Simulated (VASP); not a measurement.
SbSe5: single point with PBE

SbSe5:

```xyz
6
Lattice="3.9075 0.0000 0.0000 -1.9538 3.3840 0.0000 0.0000 0.0000 11.2601" Properties=species:S:1:pos:R:3 pbc="T T T"
Sb    0.0000    0.0000    0.0000
Se    0.0000    2.2560    1.7024
Se    1.9538    1.1280    9.5577
Se    0.0000    2.2560    7.1905
Se    0.0000    0.0000    5.6301
Se    1.9538    1.1280    4.0696
```

```json
{
  "Program": "VASP 6.6.1",
  "Task": "single point",
  "Functional": "PBE",
  "Potentials or basis": "VASP PAW PBE potentials, release 64 (Sb, Se)",
  "Cutoff": "500 eV",
  "k mesh": "6 × 6 × 2",
  "Occupations": "gaussian, width 0.1 eV",
  "Spin": "no spin polarisation"
}
```

```
Pressure               : 0.0 GPa
Largest force          : 0.061 eV/Å
Band gap on the k mesh : zero (an odd number of electrons rules out a gap without spin polarisation)
```

Forces in eV/Å, atoms in the order of the input:
```
Sb   0.000  0.000  0.000
Se   0.000  0.000  0.019
Se   0.000  0.000 -0.019
Se   0.000  0.000 -0.061
Se   0.000  0.000  0.000
Se   0.000  0.000  0.061
```

Stress tensor (GPa, compression positive):
```
-0.24  0.00  0.00
 0.00 -0.24  0.00
 0.00  0.00  0.49
```

Levels at points of the mesh, in eV from the Fermi level:
```tsv
k point	band 15	band 16	band 17	band 18	band 19	band 20
(0.00, 0.00, 0.00)	-1.40	-0.81	-0.81	0.31	0.60	0.80
(0.50, 0.00, 0.00)	-1.95	-0.70	-0.60	0.07	0.92	1.56
(0.00, 0.00, 0.50)	-1.08	-1.08	-0.77	-0.68	0.94	0.94
(0.50, 0.00, 0.50)	-1.46	-1.37	-1.27	-1.10	1.72	1.94
```

Wall time 55 s on 1 thread of Intel Xeon 8481C, with other jobs on the host, peak memory 0.25 GiB.

Caveat: spin-orbit coupling is left out, which moves the levels of the heavy elements; an odd number of electrons without spin polarisation forces a metal; a magnetic or distorted state may lie lower.
